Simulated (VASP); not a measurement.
Here is a VASP 6.6.1 calculation.

Contents of INCAR:

```
SYSTEM = Al
  PREC = Accurate
  ENCUT = 400
  EDIFF = 1E-8
  ISMEAR = -1
  SIGMA = 0.05
  LREAL = .False.
  LASPH = .True.
  NELM = 120
  ALGO = Normal
  ISIF = 2
  LWAVE = .False.
  LCHARG = .False.
  GGA = PS
  LEFG = .True.
  NBANDS = 8
  GGA_COMPAT = .False.
```

Contents of KPOINTS:

```
regular mesh
0
Gamma
  14 14 14
  0 0 0
```

POSCAR

```
Al
1.0
    0.0000000000      2.0239800000      1.9632606000
    2.0239800000      0.0000000000      1.9632606000
    2.0239800000      2.0239800000      0.0000000000
Al
1
Direct
    0.0000000000      0.0000000000      0.0000000000
```

Potentials or basis: VASP PAW PBE potentials, release 64 (Al).

Run with:

```sh
$ cat potpaw_PBE.64/Al/POTCAR > POTCAR
$ mpirun -np 1 vasp_std > vasp.out
```

Predict the pressure.

0.4 GPa.

Predict the band gap on the k mesh.

zero (an odd number of electrons rules out a gap without spin polarisation).

Stress tensor (GPa, compression positive):
```
-0.03  0.00  0.00
 0.00 -0.03  0.00
 0.00  0.00  1.34
```

Caveat: the cell differs from its parent crystal (zz strain of -3 %); without QUAD_EFG the Cq values of the log hold for a quadrupole moment of 1 mb, not for the nuclei; the PAW data sets were made with another functional, which shifts forces and pressure a little.

The VASP run behind this took 15 s of wall time on one MPI rank of Intel Xeon 8481C. The host was shared, so the time is rough.
